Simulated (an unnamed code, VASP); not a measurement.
## One calculation of Al, two programs

```
Al
1.0
     2.73928    0.00000    0.00000
    -1.36964    2.37228    0.00000
     0.00000    0.00000    9.24105
Al
4
Direct
  0.00000 0.00000 0.00000
  0.33333 0.66667 0.25000
  0.00000 0.00000 0.50000
  0.66667 0.33333 0.75000
```

Alike in both runs: task single point; functional PBE; dispersion D3(BJ); k mesh 18 × 18 × 4; no spin polarisation.

```csv
,VASP,unnamed code
version,VASP 6.6.1,unnamed code
potentials or method,"VASP PAW PBE potentials, release 64 (Al)","scalar-relativistic, plane waves, PAW"
plane-wave cutoff (eV),500,420
occupations,"gaussian, width 0.15 eV","gaussian, width 0.005 eV"
valence electrons in the cell,12,12
```

|  | VASP | unnamed code | unnamed code less VASP |
| --- | --- | --- | --- |
| gap on the k mesh at the Fermi level (eV) | none | none | - |
| pressure (GPa) | 5.4 | 5.4 | -0.04 |
| traceless stress, the component that is largest in VASP (GPa) | -2.17 | -2.98 | -0.817 |

A gap of «none» marks a metal or a gap that the smearing closes.

Cost of the runs:

|  | VASP | unnamed code |
| --- | --- | --- |
| wall time | not given | 32 s |
| run on | 1 core | 2 threads |
| processor | virtual AMD Turin | Arm Neoverse N1 |
| launch command | `mpirun -np 1 vasp_std > vasp.out` | `dft run input.yaml --threads 2 --pin off --max-ram 4096MiB --backend cpu --events-out ev --progress --plain --runs-dir out` |

Each time is that of a single run on a shared host, so it is rough. A run may also have computed things that aren't shown. The unnamed code was a development build. These times show the scale of the cost.
